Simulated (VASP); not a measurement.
# Li2S (Fm-3m) in VASP: single point with PBE

Aim: the single point of Li2S with PBE.

All numbers are computed with VASP 6.6.1; they aren't measurements. Logs are shortened: lines on timing, memory, paths and dates and some standing lists are left out, and cuts for length are marked.

**1. The cell of the first run**

Symmetry: Fm-3m, No. 225, cubic system. The conventional cell has a = 5.762 Å, b = 5.762 Å, c = 5.762 Å, α = 90.00°, β = 90.00°, γ = 90.00°. Within 3.3 Å of S (site symmetry m-3m) lie 8 Li at 2.50 Å. Li (site symmetry -43m) has 4 S at 2.50 Å and 6 Li at 2.88 Å within 3.3 Å.

**2. Single point, PBE, non-collinear spin, zero start, spin-orbit coupling**

POSCAR reads:

```
Li2S
1.0
    0.0000000000      2.8809811300      2.8809811300
    2.8809811300      0.0000000000      2.8809811300
    2.8809811300      2.8809811300      0.0000000000
S Li
1 2
Direct
    0.0000000000      0.0000000000      0.0000000000
    0.2500000000      0.2500000000      0.2500000000
    0.7500000000      0.7500000000      0.7500000000
```

INCAR.step1 reads:

```
ALGO = Normal ; EDIFF = 1E-6
ENCUT = 520 ; GGA = PE
GGA_COMPAT = False ; ISIF = 2
ISMEAR = -1 ; LASPH = True
LCHARG = True ; LORBMOM = True
LREAL = False ; LSORBIT = True
LWAVE = False ; MAGMOM = 0 0 0 0 0 0 0 0 0
NBANDS = 25 ; NELM = 150
PREC = Accurate ; SIGMA = 0.1
```

KPOINTS.step1 reads:

```
k-points
0
Gamma
  8 8 8
```

INCAR.step2 reads:

```
ALGO = Normal ; EDIFF = 1E-6
ENCUT = 520 ; GGA = PE
GGA_COMPAT = False ; ICHARG = 11
ISIF = 2 ; ISMEAR = -5
LASPH = True ; LCHARG = False
LORBIT = 11 ; LORBMOM = True
LREAL = False ; LSORBIT = True
LWAVE = False ; MAGMOM = 0 0 0 0 0 0 0 0 0
NEDOS = 1001 ; NELM = 150
PREC = Accurate ; SIGMA = 0.1
```

KPOINTS.step2 reads:

```
k-points
0
Gamma
  12 12 12
```

Potentials or basis: VASP PAW PBE potentials, release 64 (S, Li_sv).

Launch:

```console
> cat potpaw_PBE.64/S/POTCAR potpaw_PBE.64/Li_sv/POTCAR > POTCAR
> cp INCAR.step1 INCAR
> cp KPOINTS.step1 KPOINTS
> mpirun -np 1 vasp_ncl > vasp.out
> cp INCAR.step2 INCAR
> cp KPOINTS.step2 KPOINTS
> mpirun -np 1 vasp_ncl > vasp.out
```

OUTCAR:

```text
EDIFF = 1E-6
   ENCUT = 520
   GGA = PE
   ICHARG = 11
   ISIF = 2
   ISMEAR = -5
   LASPH = True
   LORBIT = 11
   LREAL = False
   LSORBIT = True
   NELM = 150
   PREC = Accurate

 ion  position               nearest neighbor table
   1  0.000  0.000  0.000-   3 2.50   3 2.50   2 2.50   2 2.50   3 2.50   2 2.50   3 2.50   2 2.50

   2  0.250  0.250  0.250-   1 2.50   1 2.50   1 2.50   1 2.50
   3  0.750  0.750  0.750-   1 2.50   1 2.50   1 2.50   1 2.50

  LATTYP: Found a face centered cubic cell.
 ALAT       =     5.7619622600

  Lattice vectors:

 A1 = (   0.0000000000,   2.8809811300,   2.8809811300)
 A2 = (   2.8809811300,   0.0000000000,   2.8809811300)
 A3 = (   2.8809811300,   2.8809811300,   0.0000000000)

Analysis of symmetry for initial positions (statically):
=====================================================================
 Subroutine PRICEL returns:
 Original cell was already a primitive cell.

 Routine SETGRP: Setting up the symmetry group for a
 face centered cubic supercell.

 Subroutine GETGRP returns: Found 48 space group operations
 (whereof 48 operations were pure point group operations)
 out of a pool of 48 trial point group operations.

The static configuration has the point symmetry O_h .

Analysis of symmetry for dynamics (positions and initial velocities):
=====================================================================
 Subroutine PRICEL returns:
 Original cell was already a primitive cell.

 Routine SETGRP: Setting up the symmetry group for a
 face centered cubic supercell.

 Subroutine GETGRP returns: Found 48 space group operations
 (whereof 48 operations were pure point group operations)
 out of a pool of 48 trial point group operations.

The dynamic configuration has the point symmetry O_h .

Analysis of structural, dynamic, and magnetic symmetry:
=====================================================================
 Subroutine PRICEL returns:
 Original cell was already a primitive cell.

 Routine SETGRP: Setting up the symmetry group for a
 face centered cubic supercell.

 Subroutine GETGRP returns: Found 48 space group operations
 (whereof 48 operations were pure point group operations)
 out of a pool of 48 trial point group operations.

The overall configuration has the point symmetry O_h .

 Subroutine INISYM returns: Found 48 space group operations
 (whereof 48 operations are pure point group operations),
 and found     1 'primitive' translations

----------------------------------------------------------------------------------------

                                     Primitive cell

  volume of cell :      47.8246

  direct lattice vectors                    reciprocal lattice vectors
     0.000000000  2.880981130  2.880981130    -0.173551987  0.173551987  0.173551987
     2.880981130  0.000000000  2.880981130     0.173551987 -0.173551987  0.173551987
     2.880981130  2.880981130  0.000000000     0.173551987  0.173551987 -0.173551987

  length of vectors
     4.074322587  4.074322587  4.074322587     0.300600859  0.300600859  0.300600859

  position of ions in fractional coordinates (direct lattice)
     0.000000000  0.000000000  0.000000000
     0.250000000  0.250000000  0.250000000
     0.750000000  0.750000000  0.750000000

  ion indices of the primitive-cell ions
   primitive index   ion index
                 1           1
                 2           2
                 3           3

----------------------------------------------------------------------------------------

 KPOINTS: k-points

Automatic generation of k-mesh.
 Grid dimensions read from file:
 generate k-points for:   12   12   12

 Generating k-lattice:

  Cartesian coordinates                     Fractional coordinates (reciprocal lattice)
[... 87 lines left out ...]
   GGA     = PE    functional components
   LHFCALC =     F    Hartree Fock is set to
   AEXX    =    0.0000 exact exchange contribution
   IVDW    =     0    specifies the selected vdW correction
   LEPSILON=     F    determine dielectric tensor
   LRPA    =     F    only Hartree local field effects (RPA)
 Fermi weights with tetrahedron method with Bloechl corrections
  energy-cutoff  :      520.00
  volume of cell :       47.82
 maximum number of plane-waves:      2616

 number of electron      11.9999974 magnetization       0.0000000      0.0000000      0.0000000

 Free energy of the ion-electron system (eV)
  ---------------------------------------------------
  ext. energy  EPLUGINS =         0.00000000
  ---------------------------------------------------
  free energy    TOTEN  =       -11.99206201 eV

  energy without entropy =      -11.99206201  energy(sigma->0) =      -11.99206201

 E-fermi :   1.3442     XC(G=0):  -8.3818

 val. band max:        1.2916863237   @ k =   0.0000   0.0000   0.0000
 cond. band min:       4.6719844038   @ k =   0.5000   0.5000   0.0000
 fundamental gap:      3.3802980800
 Fermi energy:         1.3442275034

 k-point     1 :       0.0000    0.0000    0.0000
  band No.  band energies     occupation
      1     -42.9819      1.00000
      2     -42.9819      1.00000
      3     -42.9445      1.00000
      4     -42.9445      1.00000
      5      -9.6720      1.00000
      6      -9.6720      1.00000
[... 541 lines left out ...]
     19      10.0545      0.00000
     20      10.0545      0.00000

 [... further k-points ...]

------------------------ aborting loop because EDIFF is reached ----------------------------------------

  FORCE on cell =-STRESS in cart. coord.  units (eV):
  Direction    XX          YY          ZZ          XY          YZ          ZX
  --------------------------------------------------------------------------------------
  -------------------------------------------------------------------------------------
  Total       -0.3639224     -0.3639224     -0.3639224      0.0000000      0.0000000     -0.0000000
  in kB      -12.1918097    -12.1918097    -12.1918097      0.0000000      0.0000000     -0.0000000
  external PRESSURE =     -12.1918097 kB  Pullay stress =       0.0000000 kB

 VOLUME and BASIS-vectors are now :
 -----------------------------------------------------------------------------
  energy-cutoff  :      520.00
  volume of cell :       47.82
      direct lattice vectors                 reciprocal lattice vectors
     0.000000000  2.880981130  2.880981130    -0.173551987  0.173551987  0.173551987
     2.880981130  0.000000000  2.880981130     0.173551987 -0.173551987  0.173551987
     2.880981130  2.880981130  0.000000000     0.173551987  0.173551987 -0.173551987

 POSITION                                       TOTAL-FORCE (eV/Angst)
 -----------------------------------------------------------------------------------
      0.00000      0.00000      0.00000         0.000000     -0.000000     -0.000000
      1.44049      1.44049      1.44049         0.000000      0.000000      0.000000
      4.32147      4.32147      4.32147        -0.000000     -0.000000     -0.000000
 -----------------------------------------------------------------------------------
    total drift:                                0.000000      0.000000      0.000000

  FREE ENERGIE OF THE ION-ELECTRON SYSTEM (eV)
  ---------------------------------------------------
  free  energy   TOTEN  =       -11.9920620050 eV

  energy  without entropy=      -11.9920620050  energy(sigma->0) =      -11.99206201

 orbital moment (x)

 # of ion     p       tot
 --------------------------------
  1         0.000   0.000
  2         0.000   0.000
  3        -0.000  -0.000
 --------------------------------
           -0.000  -0.000

 orbital moment (y)

 # of ion     p       tot
 --------------------------------
  1         0.000   0.000
  2         0.000   0.000
  3         0.000   0.000
 --------------------------------
            0.000   0.000

 orbital moment (z)

 # of ion     p       tot
 --------------------------------
  1         0.000   0.000
  2        -0.000  -0.000
  3         0.000   0.000
 --------------------------------
           -0.000  -0.000

 Spin-Orbit-Coupling matrix elements

 Ion:    1  E_soc:     -0.0016045
 l=   1
     0.0000000    -0.0002674    -0.0002674
    -0.0002674     0.0000000    -0.0002674
    -0.0002674    -0.0002674     0.0000000
 l=   2
     0.0000000     0.0000000     0.0000000     0.0000000     0.0000000
     0.0000000     0.0000000     0.0000000     0.0000000     0.0000000
     0.0000000     0.0000000     0.0000000     0.0000000     0.0000000
     0.0000000     0.0000000     0.0000000     0.0000000     0.0000000
     0.0000000     0.0000000     0.0000000     0.0000000     0.0000000
 l=   3
     0.0000000     0.0000000     0.0000000     0.0000000     0.0000000     0.0000000     0.0000000
     0.0000000     0.0000000     0.0000000     0.0000000     0.0000000     0.0000000     0.0000000
     0.0000000     0.0000000     0.0000000     0.0000000     0.0000000     0.0000000     0.0000000
     0.0000000     0.0000000     0.0000000     0.0000000     0.0000000     0.0000000     0.0000000
[... 29 lines left out ...]
 l=   2
     0.0000000     0.0000000     0.0000000     0.0000000     0.0000000
     0.0000000     0.0000000     0.0000000     0.0000000     0.0000000
     0.0000000     0.0000000     0.0000000     0.0000000     0.0000000
     0.0000000     0.0000000     0.0000000     0.0000000     0.0000000
     0.0000000     0.0000000     0.0000000     0.0000000     0.0000000
 l=   3
     0.0000000     0.0000000     0.0000000     0.0000000     0.0000000     0.0000000     0.0000000
     0.0000000     0.0000000     0.0000000     0.0000000     0.0000000     0.0000000     0.0000000
     0.0000000     0.0000000     0.0000000     0.0000000     0.0000000     0.0000000     0.0000000
     0.0000000     0.0000000     0.0000000     0.0000000     0.0000000     0.0000000     0.0000000
     0.0000000     0.0000000     0.0000000     0.0000000     0.0000000     0.0000000     0.0000000
     0.0000000     0.0000000     0.0000000     0.0000000     0.0000000     0.0000000     0.0000000
     0.0000000     0.0000000     0.0000000     0.0000000     0.0000000     0.0000000     0.0000000

 total charge

# of ion       s       p       d       tot
------------------------------------------
    1        1.302   2.480   0.000   3.782
    2        2.019   0.054   0.000   2.073
    3        2.019   0.054   0.000   2.073
--------------------------------------------------
tot          5.341   2.587   0.000   7.928

 magnetization (x)

# of ion       s       p       d       tot
------------------------------------------
    1        0.000  -0.000   0.000  -0.000
    2        0.000  -0.000   0.000   0.000
    3       -0.000  -0.000   0.000  -0.000
--------------------------------------------------
tot         -0.000  -0.000   0.000  -0.000

 magnetization (y)

# of ion       s       p       d       tot
------------------------------------------
    1       -0.000   0.000   0.000  -0.000
    2        0.000   0.000   0.000   0.000
    3       -0.000   0.000   0.000  -0.000
--------------------------------------------------
tot         -0.000   0.000   0.000  -0.000

 magnetization (z)

# of ion       s       p       d       tot
------------------------------------------
    1        0.000  -0.000   0.000  -0.000
    2        0.000   0.000   0.000   0.000
    3        0.000   0.000   0.000   0.000
--------------------------------------------------
tot          0.000  -0.000   0.000   0.000
```

Run time: 3.7 min. Hardware: 1 thread of Intel Xeon Platinum 8275CL at 3.00GHz (Skylake/Cascade Lake), shared host; peak memory 0.31 GiB.

What came out:

```
Net moment                                            : 0.00 μB per cell
Valence electrons inside the program's atomic spheres : S 3.78; Li 2.07
```

Moments on the atoms (μB; x, y, z):
```
S   0.00 0.00 0.00
Li  0.00 0.00 0.00
Li  0.00 0.00 0.00
```

Caveat: the cutoff is under 1.25 times the usual one of these potentials, so pressure, stress and relaxed cells hold a basis-set (Pulay) error.
